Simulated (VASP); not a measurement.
Set up this calculation in VASP 6.6.1, as the native input.

```yaml
Task: single point
Functional: PBE
Potentials_or_basis: VASP PAW PBE potentials, release 64 (Pd)
Cutoff: 520 eV
k_mesh: 14 × 14 × 7
Occupations: fermi-dirac, width 0.05 eV
Spin: collinear spin
Starting_moments: "[0.15, 0.15] μB"
Dipole_correction: no
Further_INCAR_settings: ALGO = Normal; EDIFF = 1e-06; NBANDS = 21
```

The structure of Pd lies in POSCAR:

```
Pd
1.0
    2.8735220749      0.0000000000      0.0000000000
   -1.4367610374      2.4885431152      0.0000000000
    0.0000000000      0.0000000000      4.7783142005
Pd
2
Direct
    0.6666666667      0.3333333333      0.7500000000
    0.3333333333      0.6666666667      0.2500000000
```

This isn't the form of Pd at room conditions, which is fcc.

The input as run:

INCAR

```
  PREC = Accurate
  ENCUT = 520
  EDIFF = 1E-6
  ISMEAR = -1
  SIGMA = 0.05
  LREAL = F
  LASPH = T
  NELM = 150
  ALGO = Normal
  ISIF = 2
  LWAVE = F
  LCHARG = F
  ISPIN = 2
  MAGMOM = 0.15 0.15
  LORBIT = 11
  LMAXMIX = 4
  GGA = PE
  NBANDS = 21
```

KPOINTS

```
regular mesh
0
Gamma
  14 14 7
```

Potentials or basis: VASP PAW PBE potentials, release 64 (Pd).

Run with:

```sh
$ cat potpaw_PBE.64/Pd/POTCAR > POTCAR
$ mpirun -np 1 vasp_std > vasp.out
```

Results of the run:

| Quantity | Value |
| --- | --- |
| Pressure | -12.8 GPa |
| Net moment | 0.83 μB per cell |
| Site moments | Pd +0.42 μB |
| Valence electrons inside the program's atomic spheres | Pd 9.18 |

Caveat: the cell stands under tension.

Wall time 52 s on 1 thread of Intel(R) Xeon(R) Platinum 8488C (Sapphire Rapids), with other jobs on the host, peak memory 0.23 GiB.
